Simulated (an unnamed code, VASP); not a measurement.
Te2Mo in VASP and in the unnamed code

POSCAR

```
Te2Mo
1.0
    3.5613614929      0.0000000000      0.0000000000
   -1.7806807464      3.0842295249      0.0000000000
    0.0000000000      0.0000000000     31.5341825584
Mo Te
1 2
Direct
    0.3333333333      0.6666666667      0.2854045759
    0.6666666667      0.3333333333      0.3421377290
    0.6666666667      0.3333333333      0.2286714229
```

The input INCAR.step1:

```
SYSTEM = Te2Mo
ALGO = Normal
DIPOL = 0.5 0.5 0.285
EDIFF = 1E-5
ENCUT = 520
GGA = PE
IDIPOL = 3
ISIF = 2
ISMEAR = 0
LASPH = .TRUE.
LCHARG = .FALSE.
LDIPOL = .TRUE.
LREAL = .FALSE.
LWAVE = .TRUE.
NBANDS = 20
NELM = 100
PREC = Accurate
SIGMA = 0.01
```

File INCAR.step2:

```
SYSTEM = Te2Mo
ALGO = Normal
DIPOL = 0.5 0.5 0.285
EDIFF = 1E-6
ENCUT = 520
GGA = PE
HFSCREEN = 0.2079
IDIPOL = 3
ISIF = 2
ISMEAR = 0
ISTART = 1
LASPH = .TRUE.
LCHARG = .FALSE.
LDIPOL = .TRUE.
LHFCALC = .TRUE.
LREAL = .FALSE.
LWAVE = .FALSE.
NBANDS = 20
NELM = 100
PREC = Accurate
PRECFOCK = Normal
SIGMA = 0.01
```

Contents of KPOINTS:

```
k-points
0
G
  6 6 1
  0 0 0
```

Input for the unnamed code:

```yaml
crystal:
  lattice:
    - [3.5613614929, 0.0, 0.0]
    - [-1.7806807464, 3.0842295249, 0.0]
    - [0.0, 0.0, 31.5341825584]
  atoms:
    - { symbol: Mo, position: [0.3333333333, 0.6666666667, 0.2854045759] }
    - { symbol: Te, position: [0.6666666667, 0.3333333333, 0.342137729] }
    - { symbol: Te, position: [0.6666666667, 0.3333333333, 0.2286714229] }
  periodic: [true, true, false]
kpoints:
  mp_grid: { grid: [6, 6, 1] }
  band_path:
    path: [[0.0, 0.0, 0.0], [0.5, 0.0, 0.0], [0.3333333333, 0.3333333333, 0.0]]
    npoints: 1
hamiltonian:
  xc: hse06
scf:
  occupations: { method: fixed }
  n_extra_bands: 4
output:
  forces: true
  stress: true
  eigenvalues: true
```

Alike in both runs: task single point; functional HSE06; k mesh 6 × 6 × 1; no spin polarisation.

```csv
,VASP,unnamed code
version,VASP 6.6.1,unnamed code
potentials or method,"VASP PAW PBE potentials, release 64 (Mo_sv, Te)","plane waves, PAW"
plane-wave cutoff (eV),520,420
occupations,"gaussian, width 0.01 eV",fixed
valence electrons in the cell,26,46
```

```csv
,VASP,unnamed code,unnamed code less VASP
gap on the k mesh at the Fermi level (eV),1.45,1.45,0.000
rms of the force components (eV/Å),0.144,0.134,-0.0098
```

Atom by atom the forces differ by 0.010 eV/Å (rms over components). VASP's potentials hold 26 valence electrons a cell and the unnamed code's 46, so a difference there can come from the potentials and not from the codes. The unnamed code's warnings: stress exchange threshold loose, stress scf threshold loose.

Neither program's run includes spin-orbit coupling.

Time and hardware:

|  | VASP | unnamed code |
| --- | --- | --- |
| wall time | not given | 82 s |
| run on | 1 core | 4 threads |
| processor | AMD EPYC (Zen 3) | Arm Neoverse V2 |
| launch command | `mpirun -np 1 vasp_std > vasp.out` | `dft run input.yaml --threads 4 --pin off --max-ram 5529MiB --backend cpu --events-out ev --progress --plain --runs-dir out` |

Each run was timed once on a host shared with other jobs, which can slow it. A run may also have computed things that aren't shown. The unnamed code was a development build. These times show the scale of the cost.
